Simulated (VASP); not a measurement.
# La2SnO5 (P4/mmm) in VASP: single point with PBE

Aim: the single point of La2SnO5 with PBE.

Program: VASP 6.6.1. These are calculated values, not measurements. Logs are shortened: lines on timing, memory, paths and dates and some standing lists are left out, and cuts for length are marked.

## Step 1: The cell of the first run

The structure is tetragonal, space group P4/mmm (No. 123). The conventional cell has a = 4.149 Å, b = 4.149 Å, c = 6.817 Å, α = 90.00°, β = 90.00°, γ = 90.00°. La (site symmetry 4/mmm) has 12 O at 2.93 to 2.95 Å and 2 Sn at 3.41 Å within 3.9 Å. La (site symmetry 4/mmm) has 8 O at 2.45 Å and 4 Sn at 2.93 Å within 3.2 Å. Within 3.2 Å of Sn (site symmetry 4/mmm) lie 8 O at 2.45 Å and 4 La at 2.93 Å. O (site symmetry 2mm) has 4 La at 2.45 to 2.95 Å and 2 Sn at 2.45 Å and 7 O at 2.61 to 2.95 Å within 3.2 Å. Within 3.9 Å of O (site symmetry 4/mmm) lie 6 La at 2.93 to 3.41 Å and 8 O at 2.95 Å.

The cell was generated, and may not be a known phase.

## Step 2: Single point, PBE

Contents of INCAR:

```
SYSTEM = La2SnO5
PREC = Accurate
ENCUT = 600
EDIFF = 1E-6
ISMEAR = 0
SIGMA = 0.15
LREAL = .FALSE.
LASPH = .TRUE.
NELM = 200
ALGO = Normal
ISIF = 2
LWAVE = .FALSE.
LCHARG = .FALSE.
GGA = PE
NBANDS = 43
GGA_COMPAT = .FALSE.
LMAXMIX = 6
```

Contents of KPOINTS:

```
Automatic mesh
0
G
  3 3 2
  0 0 0
```

Contents of POSCAR:

```
La2SnO5
1.0
    4.1488755520      0.0000000000      0.0000000000
    0.0000000000      4.1488755520      0.0000000000
    0.0000000000      0.0000000000      6.8170776193
La Sn O
2 1 5
Direct
    0.0000000000      0.0000000000      0.0000000000
    0.5000000000      0.5000000000      0.5000000000
    0.0000000000      0.0000000000      0.5000000000
    0.0000000000      0.5000000000      0.3082650579
    0.5000000000      0.0000000000      0.6917349421
    0.5000000000      0.0000000000      0.3082650579
    0.0000000000      0.5000000000      0.6917349421
    0.5000000000      0.5000000000      0.0000000000
```

Potentials or basis: VASP PAW PBE potentials, release 64 (La, Sn_d, O).

Launch:

```
$ cat potpaw_PBE.64/La/POTCAR potpaw_PBE.64/Sn_d/POTCAR potpaw_PBE.64/O/POTCAR > POTCAR
$ mpirun -np 1 vasp_std > vasp.out
```

OUTCAR:

```text
SYSTEM = La2SnO5
   PREC = Accurate
   ENCUT = 600
   EDIFF = 1E-6
   ISMEAR = 0
   LREAL = .FALSE.
   LASPH = .TRUE.
   NELM = 200
   ISIF = 2
   GGA = PE

 ion  position               nearest neighbor table
   1  0.000  0.000  0.000-   3 3.41   3 3.41
   2  0.500  0.500  0.500-   4 2.45   5 2.45   6 2.45   7 2.45   5 2.45   6 2.45   4 2.45   7 2.45
                             3 2.93   3 2.93   3 2.93   3 2.93
   3  0.000  0.000  0.500-   4 2.45   5 2.45   6 2.45   7 2.45   4 2.45   7 2.45   5 2.45   6 2.45
                             2 2.93   2 2.93   2 2.93   2 2.93   1 3.41   1 3.41
   4  0.000  0.500  0.308-   2 2.45   3 2.45   3 2.45   2 2.45
   5  0.500  0.000  0.692-   2 2.45   3 2.45   2 2.45   3 2.45
   6  0.500  0.000  0.308-   2 2.45   3 2.45   2 2.45   3 2.45
   7  0.000  0.500  0.692-   2 2.45   3 2.45   3 2.45   2 2.45
   8  0.500  0.500  0.000-

  LATTYP: Found a simple tetragonal cell.
 ALAT       =     4.1488755520
 C/A-ratio  =     1.6431145099

  Lattice vectors:

 A1 = (   4.1488755520,   0.0000000000,   0.0000000000)
 A2 = (   0.0000000000,   4.1488755520,   0.0000000000)
 A3 = (   0.0000000000,   0.0000000000,   6.8170776193)

Analysis of symmetry for initial positions (statically):
=====================================================================
 Subroutine PRICEL returns:
 Original cell was already a primitive cell.

 Routine SETGRP: Setting up the symmetry group for a
 simple tetragonal supercell.

 Subroutine GETGRP returns: Found 16 space group operations
 (whereof 16 operations were pure point group operations)
 out of a pool of 16 trial point group operations.

The static configuration has the point symmetry D_4h.

Analysis of symmetry for dynamics (positions and initial velocities):
=====================================================================
 Subroutine PRICEL returns:
 Original cell was already a primitive cell.

 Routine SETGRP: Setting up the symmetry group for a
 simple tetragonal supercell.

 Subroutine GETGRP returns: Found 16 space group operations
 (whereof 16 operations were pure point group operations)
 out of a pool of 16 trial point group operations.

The dynamic configuration has the point symmetry D_4h.

 Subroutine INISYM returns: Found 16 space group operations
 (whereof 16 operations are pure point group operations),
 and found     1 'primitive' translations

[... 90 lines left out ...]
   NSW    =      0    number of steps for IOM
   IBRION =     -1    ionic relax: 0-MD 1-quasi-New 2-CG
   NFREE  =      0    steps in history (QN), initial steepest desc. (CG)
   ISIF   =      2    stress and relaxation
   ISYM   =      2    0-nonsym 1-usesym 2-fastsym
   POTIM  = 0.5000    time-step for ionic-motion
   TEBEG  =    0.0;   TEEND  =   0.0 temperature during run
   PSTRESS=    0.0 pullay stress
   NELECT =      66.0000    total number of electrons
   NUPDOWN=      -1.0000    fix difference up-down
   EMIN   =  10.00;   EMAX   =-10.00  energy-range for DOS
   EFERMI =   0.00;   METHOD = LEGACY
   ISMEAR =     0;   SIGMA  =   0.15  broadening in eV -4-tet -1-fermi 0-gaus
   EFERMI_NEDOS =   21; number of points for ismear=-14 and -15
   IALGO  =     38    algorithm
   IMIX   =      4    mixing-type and parameters
     AMIX     =   0.40;   BMIX     =  1.00
     AMIX_MAG =   1.60;   BMIX_MAG =  1.00
  volume/ion in A,a.u.               =      14.67        98.98
  Fermi-wavevector in a.u.,A,eV,Ry     =   1.351356  2.553693 24.846458  1.826163
  Thomas-Fermi vector in A             =   2.478785
   LORBIT       =      0    0 simple, 1 ext, 2 COOP (PROOUT), +10 PAW based schemes
   GGA     = PE    functional components
   LHFCALC =     F    Hartree Fock is set to
   AEXX    =    0.0000 exact exchange contribution
   IVDW    =     0    specifies the selected vdW correction
   LEPSILON=     F    determine dielectric tensor
   LRPA    =     F    only Hartree local field effects (RPA)
 non-spin polarized calculation
 Gauss-broadening in eV      SIGMA  =   0.15
  energy-cutoff  :      600.00
  volume of cell :      117.34
 maximum number of plane-waves:      3948
 NGX is ok and might be reduce to    36

 number of electron      65.9999994 magnetization

 Free energy of the ion-electron system (eV)
  ---------------------------------------------------
  ext. energy  EPLUGINS =         0.00000000
  ---------------------------------------------------
  free energy    TOTEN  =       -52.35348145 eV

  energy without entropy =      -52.27231385  energy(sigma->0) =      -52.31289765

 E-fermi :   7.1961     XC(G=0): -10.9299

 val. band max:        7.1835778578   @ k =   0.3333   0.0000   0.0000
 cond. band min:       7.2626222039   @ k =   0.0000   0.0000   0.0000
 fundamental gap:      0.0790443460
 Fermi energy:         7.1961182765

 k-point     1 :       0.0000    0.0000    0.0000
  band No.  band energies     occupation
      1     -25.1519      2.00000
      2     -23.3388      2.00000
      3     -15.2342      2.00000
      4     -15.2220      2.00000
      5     -15.1330      2.00000
      6     -15.0908      2.00000
[... 265 lines left out ...]
     42       9.9054      0.00000
     43      10.5871      0.00000

------------------------ aborting loop because EDIFF is reached ----------------------------------------

  FORCE on cell =-STRESS in cart. coord.  units (eV):
  Direction    XX          YY          ZZ          XY          YZ          ZX
  --------------------------------------------------------------------------------------
  -------------------------------------------------------------------------------------
  Total       -0.0776165     -0.0776165     -0.2575544      0.0000000      0.0000000      0.0000000
  in kB       -1.0597547     -1.0597547     -3.5165806      0.0000000      0.0000000      0.0000000
  external PRESSURE =      -1.8786967 kB  Pullay stress =       0.0000000 kB

 VOLUME and BASIS-vectors are now :
 -----------------------------------------------------------------------------
  energy-cutoff  :      600.00
  volume of cell :      117.34
      direct lattice vectors                 reciprocal lattice vectors
     4.148875552  0.000000000  0.000000000     0.241029163  0.000000000  0.000000000
     0.000000000  4.148875552  0.000000000     0.000000000  0.241029163  0.000000000
     0.000000000  0.000000000  6.817077619     0.000000000  0.000000000  0.146690423

 POSITION                                       TOTAL-FORCE (eV/Angst)
 -----------------------------------------------------------------------------------
      0.00000      0.00000      0.00000        -0.000000     -0.000000      0.000000
      2.07444      2.07444      3.40854        -0.000000     -0.000000      0.000000
      0.00000      0.00000      3.40854        -0.000000     -0.000000      0.000000
      0.00000      2.07444      2.10147        -0.000000     -0.000000     -0.012462
      2.07444      0.00000      4.71561        -0.000000      0.000000      0.012462
      2.07444      0.00000      2.10147         0.000000     -0.000000     -0.012462
      0.00000      2.07444      4.71561         0.000000     -0.000000      0.012462
      2.07444      2.07444      0.00000        -0.000000     -0.000000      0.000000
 -----------------------------------------------------------------------------------
    total drift:                                0.000000      0.000000      0.000000

  FREE ENERGIE OF THE ION-ELECTRON SYSTEM (eV)
  ---------------------------------------------------
  free  energy   TOTEN  =       -52.3534814469 eV

  energy  without entropy=      -52.2723138505  energy(sigma->0) =      -52.31289765
```

stdout:

```text
POSCAR found type information on POSCAR LaSnO
 POSCAR found :  3 types and       8 ions
 scaLAPACK will be used
 LDA part: xc-table for (Slater+PW92), standard interpolation
 POSCAR, INCAR and KPOINTS ok, starting setup
 FFT: planning ... GRIDC
 FFT: planning ... GRID_SOFT
 FFT: planning ... GRID
 WAVECAR not read
 entering main loop
```

Run time: 2.9 min. Hardware: 1 thread of Intel Xeon 8481C, shared host; peak memory 0.27 GiB.

What came out:

```yaml
Free_energy: -52.3535 eV
Pressure: -0.2 GPa
Largest_force: 0.012 eV/Å
Band_gap_on_the_k_mesh: zero (bands 33 and 34 overlap by 0.09 eV)
```

Forces in eV/Å, atoms in the order of the input:
```
La   0.000  0.000  0.000
La   0.000  0.000  0.000
Sn   0.000  0.000  0.000
O    0.000  0.000 -0.012
O    0.000  0.000  0.012
O    0.000  0.000 -0.012
O    0.000  0.000  0.012
O    0.000  0.000  0.000
```

Stress tensor (GPa, compression positive):
```
-0.11  0.00  0.00
 0.00 -0.11  0.00
 0.00  0.00 -0.35
```

Caveat: the k points lie up to 0.50 Å⁻¹ apart; semilocal functionals underestimate gaps, and a narrow one can read as zero; spin-orbit coupling is left out, which moves the levels of the heavy elements.

The gap in the log of VASP goes by the Fermi energy; the results here count the filled bands.